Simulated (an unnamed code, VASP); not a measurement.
# Two plane-wave programs on ZrS2

INCAR

```
  PREC = Accurate
  ENCUT = 500
  EDIFF = 1E-6
  ISMEAR = 0
  SIGMA = 0.01
  LREAL = F
  LASPH = T
  NELM = 120
  ALGO = Normal
  ISIF = 2
  LWAVE = F
  LCHARG = F
  GGA = PE
  NBANDS = 19
  GGA_COMPAT = F
```

File KPOINTS:

```
Automatic mesh
0
Gamma
  4 4 2
```

POSCAR

```
ZrS2
1.0
    3.6878200000     -0.0533000000      0.0284500000
   -1.8900700000      3.2785600000      0.0128400000
    0.0465500000      0.0511400000      5.9962200000
Zr S
1 2
Direct
    0.9533600000      0.9805300000      0.9904000000
    0.7143700000      0.3586300000      0.7771400000
    0.3592238708      0.6427506323      0.2444528245
```

Input for the unnamed code:

```yaml
crystal:
  lattice:
    - [3.68782, -0.0533, 0.02845]
    - [-1.89007, 3.27856, 0.01284]
    - [0.04655, 0.05114, 5.99622]
  atoms:
    - { symbol: Zr, position: [0.95336, 0.98053, 0.9904] }
    - { symbol: S, position: [0.71437, 0.35863, 0.77714] }
    - { symbol: S, position: [0.35922387075030493, 0.6427506323101045, 0.24445282448914352] }
basis:
  ecutwfc: 540.0
  xc_grid: 2
kpoints:
  mp_grid:
    grid: [4, 4, 2]
hamiltonian:
  xc: pbe
scf:
  convergence:
    dr2_threshold: 1.0e-09
  occupations:
    method: fixed
output:
  forces: true
  stress: true
```

Alike in both runs: task single point; functional PBE; k mesh 4 × 4 × 2; no spin polarisation.

|  | VASP | unnamed code |
| --- | --- | --- |
| version | VASP 6.6.1 | unnamed code |
| potentials or method | VASP PAW PBE potentials, release 64 (Zr_sv, S), cutoff 500 eV | plane waves, PAW |
| occupations | gaussian, width 0.01 eV | fixed |
| valence electrons in the cell | 24 | 24 |

The unnamed code gave:

- pressure (GPa): 3.7
- traceless stress, the component that is largest in VASP (GPa): 1.42
- rms of the force components (eV/Å): 0.795

**Question.** What did VASP give for the same quantities?

**Answer.** Pressure (GPa): 3.6; traceless stress, the component that is largest in VASP (GPa): 1.45; rms of the force components (eV/Å): 0.797.

Atom by atom the forces differ by 0.004 eV/Å (rms over components). The unnamed code's warnings: stress scf threshold loose.

The k mesh is coarse, so the values compare programs but aren't converged.
